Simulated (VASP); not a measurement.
Here is a VASP 6.6.1 calculation.

POSCAR

```
Fe
1.0
   -1.3843273156      1.3843273156      1.3843273156
    1.3843273156     -1.3843273156      1.3843273156
    1.3843273156      1.3843273156     -1.3843273156
Fe
1
Direct
    0.0000000000      0.0000000000      0.0000000000
```

Contents of INCAR.step1:

```
SYSTEM = Fe
PREC = Accurate
ENCUT = 520
ISMEAR = -1
SIGMA = 0.1
LREAL = .False.
LASPH = .True.
NELM = 80
NBANDS = 10
GGA = PE
ALGO = Normal
EDIFF = 1E-4
LWAVE = .True.
LCHARG = .False.
```

Contents of INCAR.step2:

```
SYSTEM = Fe
PREC = Accurate
ENCUT = 520
EDIFF = 1E-6
ISMEAR = -1
SIGMA = 0.1
LREAL = .False.
LASPH = .True.
NELM = 80
ALGO = Normal
ISIF = 2
LWAVE = .False.
LCHARG = .False.
METAGGA = R2SCAN
LMIXTAU = .True.
NBANDS = 10
ISTART = 1
```

File KPOINTS:

```
Automatic mesh
0
Gamma
  17 17 17
  0 0 0
```

Potentials or basis: VASP PAW PBE potentials, release 64 (Fe).

Run with:

```bash
$ cat potpaw_PBE.64/Fe/POTCAR > POTCAR
$ cp INCAR.step1 INCAR
$ mpirun -np 1 vasp_std > vasp.out
$ cp INCAR.step2 INCAR
$ mpirun -np 1 vasp_std > vasp.out
```

(1) Estimate the band gap on the k mesh.

(2) Predict the pressure.

Results:

(1) zero (band 4 reaches 7.37 eV, above the bottom of band 5 at 5.35 eV).

(2) -10.6 GPa.

Caveat: the PAW data sets were made with another functional, which shifts forces and pressure a little; the run has no spin polarisation.

Time and hardware: the r2SCAN single point behind this needed 1.9 min of wall time on one MPI rank of AMD EPYC 7R13. The host was shared, so the time is rough.
